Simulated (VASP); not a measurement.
# Si20GeH8: single point with PBE+D3(BJ)

System: Si20GeH8, a slab with vacuum.

```
H Si Ge
1.0
     7.67918    0.00000    0.00000
     0.00000    7.67918    0.00000
     0.00000    0.00000   18.25550
H Si Ge
8 20 1
Direct
  0.40939 0.00000 0.05478
  0.09061 0.00000 0.05478
  0.90939 0.00000 0.05478
  0.59061 0.00000 0.05478
  0.40939 0.50000 0.05478
  0.09061 0.50000 0.05478
  0.90939 0.50000 0.05478
  0.59061 0.50000 0.05478
  0.25000 0.00000 0.10219
  0.75000 0.00000 0.10219
  0.25000 0.50000 0.10219
  0.75000 0.50000 0.10219
  0.29270 0.25288 0.17103
  0.78153 0.22859 0.17571
  0.23618 0.74389 0.17765
  0.74824 0.75798 0.18800
  0.02671 0.23504 0.25396
  0.53140 0.24467 0.24685
  0.00138 0.72608 0.25983
  0.49481 0.76110 0.24107
  0.91875 0.94687 0.33662
  0.45975 0.97368 0.32742
  0.93658 0.46726 0.33245
  0.45171 0.51453 0.31199
  0.18253 0.08375 0.35594
  0.67380 0.06670 0.40093
  0.22917 0.37982 0.38646
  0.69682 0.36680 0.38124
  0.46974 0.54593 0.44760
```

```json
{
 "Program": "VASP 6.6.1",
 "Task": "single point",
 "Functional": "PBE",
 "Dispersion": "D3(BJ)",
 "Potentials or basis": "VASP PAW PBE potentials, release 64 (H, Si, Ge_d)",
 "Cutoff": "410 eV",
 "k mesh": "1 × 1 × 1",
 "Occupations": "fermi-dirac, width 0.02 eV",
 "Spin": "no spin polarisation",
 "Dipole correction": "no",
 "Further INCAR settings": "ALGO = Normal; EDIFF = 1e-06; NBANDS = 71; NELMDL = -8"
}
```

```yaml
Largest_force: 3.319 eV/Å
Dispersion_energy_per_atom: -0.183 eV
```

Forces in eV/Å, atoms in the order of the input:
```
H   -0.943 -0.368  0.073
H    0.917  0.252  0.070
H   -0.927 -0.255  0.017
H    0.896  0.048  0.209
H   -0.852  0.332 -0.033
H    0.901 -0.134  0.065
H   -0.928  0.249  0.077
H    0.825 -0.128  0.206
Si  -0.286 -0.203  0.144
Si   0.291 -1.209 -0.082
Si  -0.045 -0.041 -0.222
Si   0.327 -0.190  1.172
Si  -1.621 -0.016  0.534
Si  -0.281  1.690  0.200
Si   0.373  0.601 -0.392
Si   1.473 -0.548 -2.185
Si   1.030  0.063 -0.094
Si   0.006 -0.429  1.398
Si  -0.947 -1.003  0.328
Si  -1.438 -0.892  1.167
Si   0.023  1.609  0.631
Si  -1.656  1.502 -1.230
Si   3.139  0.566 -0.919
Si   0.174 -1.077 -0.448
Si   0.695 -0.147 -0.752
Si   1.472 -0.599  0.649
Si  -0.965  0.329 -0.608
Si  -1.963  0.169  0.152
Ge   0.310 -0.170 -0.129
```

Levels at points of the mesh, in eV from the Fermi level:
| k point | band 47 | band 48 | band 49 | band 50 | band 51 | band 52 | band 53 | band 54 | band 55 | band 56 |
| --- | --- | --- | --- | --- | --- | --- | --- | --- | --- | --- |
| (0.00, 0.00, 0.00) | -1.11 | -1.02 | -0.78 | -0.67 | -0.42 | 0.42 | 0.65 | 0.82 | 1.12 | 1.15 |

It took 3 min on 1 thread of AMD EPYC (Zen 4) (shared host), peak memory 0.7 GiB.

Caveat: the k points lie up to 0.82 Å⁻¹ apart, too coarse for converged energies, forces and pressures; the atoms stand as in a frame of molecular dynamics; there is no dipole correction, which matters where the two faces differ.
